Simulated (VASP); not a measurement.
Set up this calculation in VASP 6.6.1, as the native input.

* Task: single point
* Functional: PBE
* Potentials or basis: VASP PAW PBE potentials, release 64 (Sr_sv, Cl)
* Cutoff: 500 eV
* k mesh: 6 × 6 × 6
* Occupations: gaussian, width 0.02 eV
* Spin: no spin polarisation
* Dipole correction: no
* Further INCAR settings: ALGO = Normal; EDIFF = 1e-06; NBANDS = 19

The structure of SrCl2 lies in POSCAR:

```
SrCl2
1.0
    0.0000000000      3.4836637950      3.4836637950
    3.4836637950      0.0000000000      3.4836637950
    3.4836637950      3.4836637950      0.0000000000
Sr Cl
1 2
Direct
    0.0000000000      0.0000000000      0.0000000000
    0.2500000000      0.2500000000      0.2500000000
    0.7500000000      0.7500000000      0.7500000000
```

The input as run:

INCAR

```
PREC = Accurate
ENCUT = 500
EDIFF = 1E-6
ISMEAR = 0
SIGMA = 0.02
LREAL = False
LASPH = True
NELM = 120
ALGO = Normal
ISIF = 2
LWAVE = False
LCHARG = False
GGA = PE
NBANDS = 19
GGA_COMPAT = False
```

KPOINTS

```
Automatic mesh
0
Gamma
  6 6 6
```

Potentials or basis: VASP PAW PBE potentials, release 64 (Sr_sv, Cl).

Run with:

```console
$ cat potpaw_PBE.64/Sr_sv/POTCAR potpaw_PBE.64/Cl/POTCAR > POTCAR
$ mpirun -np 1 vasp_std > vasp.out
```

It gave:

```json
{
  "Pressure": "1.2 GPa",
  "Band gap on the k mesh": "5.35 eV (least direct gap 5.50 eV)"
}
```

It took 16 s on 1 thread of Intel Xeon 8481C, with other jobs on the host, peak memory 0.21 GiB.
